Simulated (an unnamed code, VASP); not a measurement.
**PtS2: VASP beside the unnamed code**

File INCAR:

```
SYSTEM = PtS2
ALGO = Normal
EDIFF = 1E-6
EDIFFG = -0.01
ENCUT = 600
GGA = PE
IBRION = 2
ISIF = 3
ISMEAR = 0
LASPH = .True.
LCHARG = .False.
LREAL = .False.
LWAVE = .False.
NELM = 60
NSW = 100
PREC = Accurate
SIGMA = 0.1
```

File KPOINTS:

```
k-points
0
Gamma
  8 8 10
  0 0 0
```

File POSCAR:

```
PtS2
1.0
    5.4477227416      0.0000000000      0.0000000000
    0.0000000000      5.4477227416      0.0000000000
    0.0000000000      0.0000000000      3.8267566238
Pt S
2 4
Direct
    0.0000000000      0.0000000000      0.0000000000
    0.5000000000      0.5000000000      0.5000000000
    0.6891112177      0.3108887823      0.0000000000
    0.3108887823      0.6891112177      0.0000000000
    0.1891112177      0.1891112177      0.5000000000
    0.8108887823      0.8108887823      0.5000000000
```

Input for the unnamed code:

```yaml
crystal:
  lattice:
    - [5.4477227416, 0.0, 0.0]
    - [0.0, 5.4477227416, 0.0]
    - [0.0, 0.0, 3.8267566238]
  atoms:
    - { symbol: Pt, position: [0.0, 0.0, 0.0] }
    - { symbol: Pt, position: [0.5, 0.5, 0.5] }
    - { symbol: S, position: [0.6891112177, 0.3108887823, 0.0] }
    - { symbol: S, position: [0.3108887823, 0.6891112177, 0.0] }
    - { symbol: S, position: [0.1891112177, 0.1891112177, 0.5] }
    - { symbol: S, position: [0.8108887823, 0.8108887823, 0.5] }
basis:
  ecutwfc: 420
kpoints:
  mp_grid: { grid: [8, 8, 10] }
hamiltonian:
  xc: pbe
scf:
  occupations: { method: gaussian, width: 0.1 }
output:
  forces: true
  stress: true
  eigenvalues: true
  write_density: true
  write_potential: true
  elf: true
  volumetric_format: npy
relax:
  adjacent_minimum: "off"
  f_tol: 0.01
  max_steps: 80
  cell: { stress_tol: 0.05 }
```

Alike in both runs: task relaxation of cell and atoms; functional PBE; k mesh 8 × 8 × 10; occupations gaussian, width 0.1 eV; no spin polarisation.

|  | VASP | unnamed code |
| --- | --- | --- |
| version | VASP 6.6.1 | unnamed code |
| potentials or method | VASP PAW PBE potentials, release 64 (Pt, S) | scalar-relativistic, plane waves, PAW |
| plane-wave cutoff (eV) | 600 | 420 |
| valence electrons in the cell | 44 | 60 |

The unnamed code gave:

| Item | Value |
| --- | --- |
| gap on the k mesh at the Fermi level, each at its own relaxed structure (eV) | none |
| relaxed volume (Å³/atom) | 18.92 |
| relaxed length of the cell vector where the two differ most in proportion (Å) | 5.451 |

Question: What did VASP give for the same quantities?

Answer: gap on the k mesh at the Fermi level, each at its own relaxed structure (eV): none; relaxed volume (Å³/atom): 18.88; relaxed length of the cell vector where the two differ most in proportion (Å): 5.445.

A gap of «none» marks a metal or a gap that the smearing closes. VASP's potentials hold 44 valence electrons a cell and the unnamed code's 60, so a difference there can come from the potentials and not from the codes.

Neither program's run includes spin-orbit coupling.

Run times:

|  | VASP | unnamed code |
| --- | --- | --- |
| wall time | not given | 85 s |
| run on | 1 core | 1 thread |
| processor | Intel Xeon 8259CL | Arm Neoverse V2 |
| launch command | `mpirun -np 1 vasp_std > vasp.out` | `dft run input.yaml --threads 1 --pin off --max-ram 2560MiB --backend cpu --events-out ev --progress --plain --runs-dir out` |

Each time is that of a single run on a shared host, so it is rough. The unnamed code's time covers its whole relaxation, of 4 steps. The unnamed code was a development build.
